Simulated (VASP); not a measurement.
# Ti12B24F (a cell with a defect) in VASP: single point with PBEsol

Aim: the single point of Ti12B24F (a cell with a defect) with PBEsol.

Program: VASP 6.6.1. These are calculated values, not measurements. Logs are shortened: lines on timing, memory, paths and dates and some standing lists are left out, and cuts for length are marked.

## Step 1: The cell of the first run

The cell holds a defect, 37 atoms: a = 6.064 Å, b = 9.095 Å, c = 6.448 Å, α = 90.00°, β = 90.00°, γ = 120.00°.

## Step 2: Single point, PBEsol

The input, INCAR:

```
SYSTEM = Ti12B24F
ALGO = Normal
EDIFF = 1E-6
ENCUT = 520
GGA = PS
ISIF = 2
ISMEAR = 1
LASPH = .TRUE.
LCHARG = .FALSE.
LREAL = Auto
LWAVE = .FALSE.
NBANDS = 136
NELM = 100
PREC = Accurate
SIGMA = 0.1
```

The input, KPOINTS:

```
k-points
0
G
  3 2 2
  0 0 0
```

The input, POSCAR:

```
Ti12B24F
1.0
    6.0635047200      0.0000000600      0.0000000000
   -4.5476286100      7.8767236400      0.0000000000
    0.0000000000      0.0000000000      6.4483601600
Ti B F
12 24 1
Direct
    0.0117704800     -0.0118370100     -0.0115085400
    0.0013906900     -0.0023076500      0.4951410500
    0.0184042400      0.3574741800     -0.0063338500
    0.0028295600      0.3384609800      0.4975985500
   -0.0030276000      0.6653221200     -0.0021650200
   -0.0030703000      0.6654209700      0.4978058000
    0.4667481600     -0.0135342800     -0.0102001100
    0.4934178000     -0.0030949800      0.4957211400
    0.4974748600      0.3314666100      0.0002799300
    0.5008799100      0.3360659600      0.5018309400
    0.5039377600      0.6703578000     -0.0013744600
    0.5009530700      0.6661188200      0.4989475200
    0.1796991700      0.2279216600      0.2705548400
    0.3331959700      0.1117087800      0.2512637300
    0.1661685900      0.2225984200      0.7451005300
    0.3326067900      0.1110885000      0.7446699400
    0.1661071700      0.5563885000      0.2487261100
    0.3355512400      0.4460994700      0.2499791500
    0.1669929500      0.5572285100      0.7450009400
    0.3345543700      0.4456295700      0.7486460700
    0.1647345300      0.8875795800      0.2472954700
    0.3314641700      0.7766022400      0.2511166000
    0.1636398900      0.8861504800      0.7412309600
    0.3323523400      0.7768479200      0.7443508700
    0.6604334000      0.2274949600      0.2720802700
    0.8339804100      0.1127982300      0.2904152000
    0.6664018500      0.2222499800      0.7450691700
    0.8334356600      0.1110570900      0.7119522100
    0.6668792300      0.5561849400      0.2492894600
    0.8319782200      0.4451716500      0.2504719100
    0.6661274700      0.5555923300      0.7494878500
    0.8325853200      0.4450780100      0.7484124800
    0.6591978400      0.8800656400      0.2687606100
    0.8318241600      0.7763794800      0.2503382600
    0.6662371900      0.8891344500      0.7437352100
    0.8310486100      0.7759572100      0.7453141000
   -0.1671701600      0.1133235400      0.0485299600
```

Potentials or basis: VASP PAW PBE potentials, release 64 (Ti_sv, B, F).

Started as:

```
$ cat potpaw_PBE.64/Ti_sv/POTCAR potpaw_PBE.64/B/POTCAR potpaw_PBE.64/F/POTCAR > POTCAR
$ mpirun -np 1 vasp_std > vasp.out
```

OUTCAR:

```text
SYSTEM = Ti12B24F
   EDIFF = 1E-6
   ENCUT = 520
   GGA = PS
   ISIF = 2
   ISMEAR = 1
   LASPH = .TRUE.
   LREAL = Auto
   NELM = 100
   PREC = Accurate

 ion  position               nearest neighbor table
   1  0.012  0.988  0.988-  37 1.96  23 2.26  36 2.30  21 2.31  16 2.31  34 2.38  14 2.40  35 2.41
                            15 2.43   7 2.77   5 2.89
   2  0.001  0.998  0.495-  26 2.22  28 2.26  33 2.32  13 2.32  14 2.35  23 2.35  21 2.35  34 2.35
                            16 2.37  36 2.38  35 2.38  15 2.40
   3  0.018  0.357  0.994-  37 1.96  19 2.25  17 2.27  20 2.30  32 2.30  18 2.35  30 2.36  15 2.44
                            27 2.45   5 2.87  11 2.90
   4  0.003  0.338  0.498-  26 2.22  28 2.26  25 2.31  13 2.32  19 2.35  17 2.35  30 2.36  18 2.37
                            32 2.37  20 2.38  27 2.38  15 2.38
   5  0.997  0.665  0.998-  31 2.36  32 2.37  29 2.37  21 2.38  30 2.38  17 2.38  34 2.38  36 2.39
                            19 2.39  22 2.40  23 2.40  24 2.40   3 2.87   7 2.89   1 2.89
   6  0.997  0.665  0.498-  23 2.34  30 2.36  29 2.36  34 2.36  36 2.36  19 2.36  22 2.37  32 2.37
                            24 2.37  17 2.37  31 2.38  21 2.38
   7  0.467  0.986  0.990-  37 1.96  23 2.26  24 2.29  21 2.30  16 2.32  22 2.36  14 2.39  35 2.42
                            27 2.44   1 2.77   5 2.89
   8  0.493  0.997  0.496-  26 2.23  28 2.27  33 2.31  25 2.32  22 2.35  23 2.35  14 2.35  21 2.35
                            24 2.36  16 2.37  35 2.38  27 2.40
   9  0.497  0.331  0.000-  14 2.37  18 2.38  30 2.39  29 2.39  20 2.39  16 2.39  31 2.39  15 2.39
                            32 2.39  27 2.40  13 2.41  25 2.42
  10  0.501  0.336  0.502-  25 2.25  13 2.25  31 2.35  20 2.36  15 2.36  32 2.36  27 2.36  16 2.36
                            18 2.38  30 2.38  29 2.38  14 2.39
  11  0.504  0.670  0.999-  34 2.37  36 2.37  31 2.38  35 2.38  22 2.39  29 2.39  24 2.39  20 2.39
                            18 2.40  17 2.40  33 2.40  19 2.41   3 2.90
  12  0.501  0.666  0.499-  33 2.25  36 2.35  35 2.36  18 2.36  34 2.36  24 2.36  19 2.37  20 2.37
                            29 2.37  31 2.37  22 2.38  17 2.39
  13  0.180  0.228  0.271-  18 1.72  14 1.73  26 1.82  10 2.25   4 2.32   2 2.32   9 2.41
  14  0.333  0.112  0.251-  25 1.72  13 1.73  21 1.77   2 2.35   8 2.35   9 2.37   7 2.39  10 2.39
                             1 2.40
  15  0.166  0.223  0.745-  16 1.75  20 1.76  28 1.76  10 2.36   4 2.38   9 2.39   2 2.40   1 2.43
                             3 2.44
  16  0.333  0.111  0.745-  15 1.75  27 1.75  23 1.77   1 2.31   7 2.32  10 2.36   2 2.37   8 2.37
                             9 2.39
  17  0.166  0.556  0.249-  22 1.73  30 1.75  18 1.76   3 2.27   4 2.35   6 2.37   5 2.38  12 2.39
                            11 2.40
  18  0.336  0.446  0.250-  13 1.72  29 1.74  17 1.76   3 2.35  12 2.36   4 2.37  10 2.38   9 2.38
                            11 2.40
  19  0.167  0.557  0.745-  24 1.73  32 1.76  20 1.76   3 2.25   4 2.35   6 2.36  12 2.37   5 2.39
                            11 2.41
  20  0.335  0.446  0.749-  31 1.74  15 1.76  19 1.76   3 2.30  10 2.36  12 2.37   4 2.38   9 2.39
                            11 2.39
  21  0.165  0.888  0.247-  34 1.75  22 1.75  14 1.77   7 2.30   1 2.31   2 2.35   8 2.35   5 2.38
                             6 2.38
[... 258 lines left out ...]
     AMIX_MAG =   1.60;   BMIX_MAG =  1.00
  volume/ion in A,a.u.               =       8.32        56.17
  Fermi-wavevector in a.u.,A,eV,Ry     =   1.470066  2.778022 29.403480  2.161095
  Thomas-Fermi vector in A             =   2.585368
   LORBIT       =      0    0 simple, 1 ext, 2 COOP (PROOUT), +10 PAW based schemes
   GGA     = PS    functional components
   LHFCALC =     F    Hartree Fock is set to
   AEXX    =    0.0000 exact exchange contribution
   IVDW    =     0    specifies the selected vdW correction
   LEPSILON=     F    determine dielectric tensor
   LRPA    =     F    only Hartree local field effects (RPA)
 non-spin polarized calculation
 Methfessel and Paxton  Order N= 1 SIGMA  =   0.10
  energy-cutoff  :      520.00
  volume of cell :      307.98
 maximum number of plane-waves:      8324
 NGX is ok and might be reduce to    48

 number of electron     223.0000010 magnetization

 Free energy of the ion-electron system (eV)
  ---------------------------------------------------
  ext. energy  EPLUGINS =         0.00000000
  ---------------------------------------------------
  free energy    TOTEN  =      -307.70719534 eV

  energy without entropy =     -307.70455504  energy(sigma->0) =     -307.70631524

 E-fermi :  10.1398     XC(G=0): -12.9728

 val. band max:       10.1278952357   @ k =   0.0000   0.5000   0.0000
 cond. band min:      10.1715492355   @ k =   0.3333   0.5000   0.0000
 fundamental gap:      0.0436539998
 Fermi energy:        10.1398438483

 k-point     1 :       0.0000    0.0000    0.0000
  band No.  band energies     occupation
      1     -46.7259      2.00000
      2     -46.6839      2.00000
      3     -46.6754      2.00000
      4     -46.5177      2.00000
      5     -46.4976      2.00000
      6     -46.4681      2.00000
[... 997 lines left out ...]
    122      11.7129     -0.00000
    123      11.7726     -0.00000
 [bands above 123 left out]

------------------------ aborting loop because EDIFF is reached ----------------------------------------

  FORCE on cell =-STRESS in cart. coord.  units (eV):
  Direction    XX          YY          ZZ          XY          YZ          ZX
  --------------------------------------------------------------------------------------
  -------------------------------------------------------------------------------------
  Total        9.8010155      9.9288525      6.6960373      0.4735786      0.8599346     -0.0065975
  in kB       50.9874205     51.6524619     34.8345200      2.4636787      4.4736023     -0.0343218
  external PRESSURE =      45.8248008 kB  Pullay stress =       0.0000000 kB

 VOLUME and BASIS-vectors are now :
 -----------------------------------------------------------------------------
  energy-cutoff  :      520.00
  volume of cell :      307.98
      direct lattice vectors                 reciprocal lattice vectors
     6.063504720  0.000000060  0.000000000     0.164921121  0.095217255  0.000000000
    -4.547628610  7.876723640  0.000000000    -0.000000001  0.126956339  0.000000000
     0.000000000  0.000000000  6.448360160     0.000000000  0.000000000  0.155078187

 POSITION                                       TOTAL-FORCE (eV/Angst)
 -----------------------------------------------------------------------------------
     -4.42243      7.78349      6.37415        -0.053414      0.043323     -0.001100
     -4.52870      7.85855      3.19285        -0.013862      0.012840     -0.005830
     -1.51407      2.81573      6.40752        -0.000338     -0.069121      0.017108
     -1.52204      2.66596      3.20869        -0.001208     -0.015902     -0.012338
      3.01951      5.24056      6.43440         0.005216     -0.002971     -0.011293
      3.01880      5.24134      3.21003         0.005462     -0.014262     -0.007980
[... 29 lines left out ...]
      1.51030      6.11200      4.80605        -0.002334      0.003775     -0.000005
      4.53451      0.89262      0.31294         0.002045     -0.003341     -0.019387
 -----------------------------------------------------------------------------------
    total drift:                                0.029392     -0.027072     -0.011273

  FREE ENERGIE OF THE ION-ELECTRON SYSTEM (eV)
  ---------------------------------------------------
  free  energy   TOTEN  =      -307.7071953412 eV

  energy  without entropy=     -307.7045550435  energy(sigma->0) =     -307.70631524
```

OSZICAR:

```text
N       E                     dE             d eps       ncg     rms          rms(c)
DAV:   1     0.318517418876E+04    0.31852E+04   -0.99592E+04  2176   0.194E+03
[... 11 lines left out ...]
DAV:  13    -0.307707569873E+03    0.14251E-03   -0.97750E-03  2848   0.619E-01    0.207E-01
DAV:  14    -0.307707107518E+03    0.46235E-03   -0.26149E-03  2984   0.395E-01    0.125E-01
DAV:  15    -0.307707196794E+03   -0.89276E-04   -0.15727E-03  2992   0.176E-01    0.522E-02
DAV:  16    -0.307707208987E+03   -0.12193E-04   -0.25566E-04  2976   0.113E-01    0.389E-02
DAV:  17    -0.307707191137E+03    0.17850E-04   -0.16075E-04  2888   0.776E-02    0.923E-03
DAV:  18    -0.307707195646E+03   -0.45089E-05   -0.44348E-05  2936   0.270E-02    0.840E-03
DAV:  19    -0.307707195341E+03    0.30459E-06   -0.36777E-06  2144   0.145E-02
   1 F= -.30770720E+03 E0= -.30770632E+03  d E =-.264030E-02
```

stdout:

```text
POSCAR found type information on POSCAR TiB F
 POSCAR found :  3 types and      37 ions
 scaLAPACK will be used
 -----------------------------------------------------------------------------
|                                                                             |
|                                                                             |
|     You enforced a specific xc type in the INCAR file but a different       |
[... 22 lines left out ...]
 -----------------------------------------------------------------------------

 POSCAR, INCAR and KPOINTS ok, starting setup
 FFT: planning ... GRIDC
 FFT: planning ... GRID_SOFT
 FFT: planning ... GRID
 WAVECAR not read
 entering main loop
```

Run time: 11 min. Hardware: 1 thread of Intel Xeon 6975P-C (Granite Rapids), shared host; peak memory 0.5 GiB.

Results:

```yaml
Free_energy: -307.7072 eV
Pressure: 4.6 GPa
Largest_force: 0.071 eV/Å
Band_gap_on_the_k_mesh: zero (an odd number of electrons rules out a gap without spin polarisation)
```

Forces in eV/Å, atoms in the order of the input:
```
Ti  -0.053  0.043 -0.001
Ti  -0.014  0.013 -0.006
Ti   0.000 -0.069  0.017
Ti  -0.001 -0.016 -0.012
Ti   0.005 -0.003 -0.011
Ti   0.005 -0.014 -0.008
Ti   0.064  0.023 -0.005
Ti   0.020  0.010 -0.002
Ti  -0.001 -0.002 -0.003
Ti  -0.005  0.001  0.004
Ti  -0.012 -0.007  0.001
Ti   0.007  0.003 -0.003
B   -0.024 -0.012  0.003
B   -0.002 -0.025 -0.003
B    0.001  0.005 -0.001
B   -0.002 -0.012  0.005
B   -0.001 -0.005 -0.001
B   -0.010  0.014 -0.001
B   -0.001 -0.012  0.003
B   -0.007  0.004  0.000
B   -0.001  0.003 -0.001
B   -0.009  0.004  0.001
B   -0.002  0.008  0.008
B    0.000  0.007 -0.004
B    0.026 -0.013  0.001
B   -0.001 -0.003  0.039
B    0.000  0.003  0.001
B    0.000 -0.001 -0.001
B    0.001 -0.001  0.002
B    0.008  0.016 -0.002
B    0.001 -0.001 -0.003
B    0.005  0.006  0.003
B   -0.001  0.031  0.001
B    0.008  0.002 -0.002
B   -0.001 -0.002  0.001
B   -0.002  0.004  0.000
F    0.002 -0.003 -0.019
```

Caveat: the k points lie up to 0.49 Å⁻¹ apart, too coarse for converged energies and pressures of a metal; the PAW data sets were made with another functional, which shifts forces and pressure a little; an odd number of electrons without spin polarisation forces a metal; a magnetic or distorted state may lie lower.

The gap in the log of VASP goes by the Fermi energy; the results here count the filled bands.